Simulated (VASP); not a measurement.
# Tl2Pd (P1) in VASP: single point with LDA

Aim: the single point of Tl2Pd with LDA.

All numbers are computed with VASP 6.6.1; they aren't measurements. Logs are shortened: lines on timing, memory, paths and dates and some standing lists are left out, and cuts for length are marked.

### 1 The cell of the first run

The typed cell holds 12 atoms: a = 6.822 Å, b = 6.822 Å, c = 5.842 Å, α = 90.00°, β = 90.00°, γ = 90.00°.

### 2 Single point, LDA

INCAR

```
SYSTEM = Tl2Pd
PREC = Accurate ; ENCUT = 400
EDIFF = 1E-6 ; ISMEAR = -1
SIGMA = 0.17 ; LREAL = .FALSE.
LASPH = .TRUE. ; NELM = 120
ALGO = Normal ; ISIF = 2
LWAVE = .FALSE. ; LCHARG = .TRUE.
GGA = CA ; LELF = .TRUE.
LVHAR = .TRUE. ; NBANDS = 84
GGA_COMPAT = .FALSE.
```

KPOINTS

```
Automatic mesh
0
G
  2 2 2
  0 0 0
```

POSCAR

```
Tl2Pd
1.0
    6.8220520000      0.0000000000      0.0000000000
    0.0000000000      6.8220520000      0.0000000000
    0.0000000000      0.0000000000      5.8422460000
Tl Pd
8 4
Direct
    0.1800484664      0.5414646502      0.1514999540
    0.3047177008      0.7802051348     -0.4310670930
    0.2042200792      1.2447281258      0.5366258114
    0.2957467929      0.1447804854     -0.0059908467
    0.6670133854      0.0551886734      0.6807484656
    0.8411985133      0.5538069777      0.6416710286
    0.8238430314      0.1992802166      0.1243186268
    0.6891621465      0.7030142837      0.0934914415
   -0.0283052665     -0.1332003919      0.3761909375
   -0.0026091856     -0.1383161547      0.8615693348
    0.4888851624      0.4536904732      0.8104075042
    0.5306174740      0.3905276594      0.3526212351
```

Potentials or basis: VASP PAW LDA potentials, release 64 (Tl_d, Pd).

On the command line:

```bash
cat potpaw_LDA.64/Tl_d/POTCAR potpaw_LDA.64/Pd/POTCAR > POTCAR
mpirun -np 1 vasp_std > vasp.out
```

OUTCAR:

```text
SYSTEM = Tl2Pd
   PREC = Accurate
   ENCUT = 400
   EDIFF = 1E-6
   ISMEAR = -1
   LREAL = .FALSE.
   LASPH = .TRUE.
   NELM = 120
   ISIF = 2
   GGA = CA

 ion  position               nearest neighbor table
   1  0.180  0.541  0.151-  12 2.86   9 2.94  11 2.96   4 2.97   3 3.03  10 3.03   2 3.05   7 3.37
                             8 3.54   8 3.66   6 3.68   6 3.77   2 3.87   3 4.13
   2  0.305  0.780  0.569-   9 2.60  10 2.76  11 2.92   1 3.05   5 3.17   3 3.25  12 3.32   4 3.52
                             6 3.54   3 3.72   8 3.86   1 3.87   6 4.00   8 4.07
   3  0.204  0.245  0.537-  12 2.67   4 2.83  11 2.89   1 3.03   9 3.17   2 3.25   4 3.30   6 3.31
                             5 3.51  10 3.52   7 3.55   2 3.72   5 3.98   1 4.13
   4  0.296  0.145  0.994-  11 2.71   3 2.83  10 2.91   1 2.97  12 3.13   5 3.18   3 3.30   7 3.33
                             2 3.52   9 3.67   7 3.70   8 4.08
   5  0.667  0.055  0.681-  10 2.82   7 2.97   9 3.02  11 3.07  12 3.13   2 3.17   4 3.18   8 3.41
                             3 3.51   7 3.56   6 3.61   6 3.63   3 3.98
   6  0.841  0.554  0.642-  10 2.68  11 2.69   9 2.79  12 2.93   8 3.01   3 3.31   8 3.52   2 3.54
                             5 3.61   5 3.63   1 3.68   7 3.72   1 3.77   7 3.87   2 4.00
   7  0.824  0.199  0.124-  12 2.74   9 2.89   5 2.97  10 3.01   4 3.33   1 3.37  11 3.41   8 3.51
                             3 3.55   5 3.56   8 3.56   4 3.70   6 3.72   6 3.87
   8  0.689  0.703  0.093-  10 2.73  11 2.74   9 2.77  12 2.83   6 3.01   5 3.41   7 3.51   6 3.52
                             1 3.54   7 3.56   1 3.66   2 3.86   2 4.07   4 4.08
   9  0.972  0.867  0.376-   2 2.60   8 2.77   6 2.79  10 2.84   7 2.89   1 2.94  10 3.01   5 3.02
                             3 3.17   4 3.67
  10  0.997  0.862  0.862-   6 2.68   8 2.73   2 2.76   5 2.82   9 2.84   4 2.91   7 3.01   9 3.01
                             1 3.03   3 3.52
  11  0.489  0.454  0.810-   6 2.69   4 2.71  12 2.72   8 2.74   3 2.89   2 2.92   1 2.96   5 3.07
                            12 3.21   7 3.41
  12  0.531  0.391  0.353-   3 2.67  11 2.72   7 2.74   8 2.83   1 2.86   6 2.93   4 3.13   5 3.13
                            11 3.21   2 3.32

  LATTYP: Found a simple tetragonal cell.
 ALAT       =     6.8220520000
 C/A-ratio  =     0.8563766444

  Lattice vectors:

 A1 = (   6.8220520000,   0.0000000000,   0.0000000000)
 A2 = (   0.0000000000,   6.8220520000,   0.0000000000)
 A3 = (   0.0000000000,   0.0000000000,   5.8422460000)

Analysis of symmetry for initial positions (statically):
=====================================================================
 Subroutine PRICEL returns:
 Original cell was already a primitive cell.

 Routine SETGRP: Setting up the symmetry group for a
 simple tetragonal supercell.

 Subroutine GETGRP returns: Found  1 space group operations
 (whereof  1 operations were pure point group operations)
 out of a pool of 16 trial point group operations.

The static configuration has the point symmetry C_1 .

Analysis of symmetry for dynamics (positions and initial velocities):
=====================================================================
 Subroutine PRICEL returns:
 Original cell was already a primitive cell.

 Routine SETGRP: Setting up the symmetry group for a
 simple tetragonal supercell.

 Subroutine GETGRP returns: Found  1 space group operations
 (whereof  1 operations were pure point group operations)
 out of a pool of 16 trial point group operations.

The dynamic configuration has the point symmetry C_1 .

 Subroutine INISYM returns: Found  1 space group operations
 (whereof  1 operations are pure point group operations),
 and found     1 'primitive' translations

----------------------------------------------------------------------------------------

                                     Primitive cell

  volume of cell :     271.9004

  direct lattice vectors                    reciprocal lattice vectors
     6.822052000  0.000000000  0.000000000     0.146583462  0.000000000  0.000000000
     0.000000000  6.822052000  0.000000000     0.000000000  0.146583462  0.000000000
     0.000000000  0.000000000  5.842246000     0.000000000  0.000000000  0.171167048

  length of vectors
     6.822052000  6.822052000  5.842246000     0.146583462  0.146583462  0.171167048

  position of ions in fractional coordinates (direct lattice)
     0.180048466  0.541464650  0.151499954
     0.304717701  0.780205135  0.568932907
     0.204220079  0.244728126  0.536625811
     0.295746793  0.144780485  0.994009153
     0.667013385  0.055188673  0.680748466
     0.841198513  0.553806978  0.641671029
     0.823843031  0.199280217  0.124318627
     0.689162147  0.703014284  0.093491441
     0.971694734  0.866799608  0.376190937
[... 35 lines left out ...]
     0.073291731  0.073291731  0.085583524

  Shift w.r.t. Gamma in fractional coordinates (k-lattice)
     0.000000000  0.000000000  0.000000000

 Subroutine IBZKPT returns following result:
 ===========================================

 Found      8 irreducible k-points:

 Following reciprocal coordinates:
            Coordinates               Weight
  0.000000  0.000000  0.000000      1.000000
  0.500000  0.000000  0.000000      1.000000
  0.000000  0.500000  0.000000      1.000000
  0.500000  0.500000  0.000000      1.000000
  0.000000  0.000000  0.500000      1.000000
  0.500000  0.000000  0.500000      1.000000
  0.000000  0.500000  0.500000      1.000000
  0.500000  0.500000  0.500000      1.000000
   k-points           NKPTS =      8   k-points in BZ     NKDIM =      8   number of bands    NBANDS=     84
   number of dos      NEDOS =    301   number of ions     NIONS =     12
   total plane-waves  NPLWV =  92160
   dimension x,y,z NGX =    48 NGY =   48 NGZ =   40
   dimension x,y,z NGXF=    96 NGYF=   96 NGZF=   80
   ions per type =               8   4
   NGX,Y,Z   is equivalent  to a cutoff of  11.70, 11.70, 11.38 a.u.
   NGXF,Y,Z  is equivalent  to a cutoff of  23.39, 23.39, 22.76 a.u.
 SYSTEM =  Tl2Pd
   PREC   = accura    normal or accurate (medium, high low for compatibility)
   ISTART =      0    job   : 0-new  1-cont  2-samecut
   ICHARG =      2    charge: 1-file 2-atom 10-const
   ISPIN  =      1    spin polarized calculation?
   LNONCOLLINEAR =      F non collinear calculations
   LSORBIT =      F    spin-orbit coupling
   LASPH  =      T    aspherical Exc in radial PAW
   ENCUT  =  400.0 eV  29.40 Ry    5.42 a.u.  11.13 11.13  9.53*2*pi/ulx,y,z
   NELM   =    120;   NELMIN=  2; NELMDL= -5     # of ELM steps
   EDIFF  = 0.1E-05   stopping-criterion for ELM
   LREAL  =      F    real-space projection
   EDIFFG = 0.1E-04   stopping-criterion for IOM
   NSW    =      0    number of steps for IOM
   IBRION =     -1    ionic relax: 0-MD 1-quasi-New 2-CG
   NFREE  =      0    steps in history (QN), initial steepest desc. (CG)
   ISIF   =      2    stress and relaxation
   ISYM   =      2    0-nonsym 1-usesym 2-fastsym
   POTIM  = 0.5000    time-step for ionic-motion
   TEBEG  =    0.0;   TEEND  =   0.0 temperature during run
   PSTRESS=    0.0 pullay stress
   NELECT =     144.0000    total number of electrons
   NUPDOWN=      -1.0000    fix difference up-down
   EMIN   =  10.00;   EMAX   =-10.00  energy-range for DOS
   EFERMI =   0.00;   METHOD = LEGACY
   ISMEAR =    -1;   SIGMA  =   0.17  broadening in eV -4-tet -1-fermi 0-gaus
   EFERMI_NEDOS =   21; number of points for ismear=-14 and -15
   IALGO  =     38    algorithm
   IMIX   =      4    mixing-type and parameters
     AMIX     =   0.40;   BMIX     =  1.00
     AMIX_MAG =   1.60;   BMIX_MAG =  1.00
  volume/ion in A,a.u.               =      22.66       152.91
  Fermi-wavevector in a.u.,A,eV,Ry     =   1.324522  2.502983 23.869481  1.754357
  Thomas-Fermi vector in A             =   2.454050
   LORBIT       =      0    0 simple, 1 ext, 2 COOP (PROOUT), +10 PAW based schemes
   GGA     = CA    functional components
   LHFCALC =     F    Hartree Fock is set to
   AEXX    =    0.0000 exact exchange contribution
   IVDW    =     0    specifies the selected vdW correction
   LEPSILON=     F    determine dielectric tensor
   LRPA    =     F    only Hartree local field effects (RPA)
 non-spin polarized calculation
  energy-cutoff  :      400.00
  volume of cell :      271.90
 maximum number of plane-waves:      4971
 NGX is ok and might be reduce to    48
   NGX = 23   NGY = 23   NGZ = 19

 number of electron     144.0000023 magnetization

 Free energy of the ion-electron system (eV)
  ---------------------------------------------------
  ext. energy  EPLUGINS =         0.00000000
  ---------------------------------------------------
  free energy    TOTEN  =       -49.69674012 eV

  energy without entropy =      -49.17727862  energy(sigma->0) =      -49.43700937

 E-fermi :   7.8123     XC(G=0): -11.3808

 val. band max:        7.8037660626   @ k =   0.0000   0.0000   0.5000
 cond. band min:       7.8453916799   @ k =   0.5000   0.5000   0.5000
 fundamental gap:      0.0416256173
 Fermi energy:         7.8122586890

 k-point     1 :       0.0000    0.0000    0.0000
  band No.  band energies     occupation
      1      -4.6868      2.00000
      2      -4.4633      2.00000
      3      -4.4082      2.00000
      4      -4.3545      2.00000
      5      -4.3092      2.00000
      6      -4.2581      2.00000
[... 685 lines left out ...]
     83      11.2776      0.00000
     84      11.4554      0.00000

------------------------ aborting loop because EDIFF is reached ----------------------------------------

  FORCE on cell =-STRESS in cart. coord.  units (eV):
  Direction    XX          YY          ZZ          XY          YZ          ZX
  --------------------------------------------------------------------------------------
  -------------------------------------------------------------------------------------
  Total        0.3328149     -2.9018064      2.4304466      1.8930292     -0.0473011     -0.5587896
  in kB        1.9611167    -17.0989373     14.3214429     11.1547029     -0.2787226     -3.2926760
  external PRESSURE =      -0.2721259 kB  Pullay stress =       0.0000000 kB

 VOLUME and BASIS-vectors are now :
 -----------------------------------------------------------------------------
  energy-cutoff  :      400.00
  volume of cell :      271.90
      direct lattice vectors                 reciprocal lattice vectors
     6.822052000  0.000000000  0.000000000     0.146583462  0.000000000  0.000000000
     0.000000000  6.822052000  0.000000000     0.000000000  0.146583462  0.000000000
     0.000000000  0.000000000  5.842246000     0.000000000  0.000000000  0.171167048

 POSITION                                       TOTAL-FORCE (eV/Angst)
 -----------------------------------------------------------------------------------
      1.22830      3.69390      0.88510        -0.375075      1.008629     -0.927138
      2.07880      5.32260      3.32385         1.212676     -0.485409      0.461253
      1.39320      1.66955      3.13510        -0.763242     -0.426499     -0.323413
      2.01760      0.98770      5.80725        -0.207358     -1.090373      1.310350
      4.55040      0.37650      3.97710         0.179924     -0.050377     -1.223003
      5.73870      3.77810      3.74880        -0.077109     -0.493237     -0.803678
      5.62030      1.35950      0.72630         0.166686     -0.002900      0.468943
      4.70150      4.79600      0.54620        -0.317667     -0.058531      0.961887
      6.62895      5.91335      2.19780        -0.529036      0.411882     -0.485510
      6.80425      5.87845      5.03350         0.402255      0.688088      0.726722
      3.33520      3.09510      4.73460        -0.179221      0.273814      0.281855
      3.61990      2.66420      2.06010         0.487167      0.224914     -0.448269
 -----------------------------------------------------------------------------------
    total drift:                               -0.000522     -0.000163      0.000457

  FREE ENERGIE OF THE ION-ELECTRON SYSTEM (eV)
  ---------------------------------------------------
  free  energy   TOTEN  =       -49.6967401209 eV

  energy  without entropy=      -49.1772786222  energy(sigma->0) =      -49.43700937
```

Wall time 3.2 min (1 thread of Intel Xeon 8481C, shared host); peak memory 0.27 GiB.

Results:

```
Free energy            : -49.6967 eV
Pressure               : 0.0 GPa
Largest force          : 1.717 eV/Å
Band gap on the k mesh : zero (bands 72 and 73 overlap by 0.94 eV)
```

Forces in eV/Å, atoms in the order of the input:
```
Tl  -0.375  1.009 -0.927
Tl   1.213 -0.485  0.461
Tl  -0.763 -0.426 -0.323
Tl  -0.207 -1.090  1.310
Tl   0.180 -0.050 -1.223
Tl  -0.077 -0.493 -0.804
Tl   0.167 -0.003  0.469
Tl  -0.318 -0.059  0.962
Pd  -0.529  0.412 -0.486
Pd   0.402  0.688  0.727
Pd  -0.179  0.274  0.282
Pd   0.487  0.225 -0.448
```

Caveat: the k points lie up to 0.54 Å⁻¹ apart, too coarse for converged energies and pressures of a metal; the atoms stand as in a frame of molecular dynamics; spin-orbit coupling is left out, which moves the levels of the heavy elements; forces of over 1 eV/Å act on the atoms, so gaps and moduli don't describe the material at rest.

The gap in the log of VASP goes by the Fermi energy; the results here count the filled bands.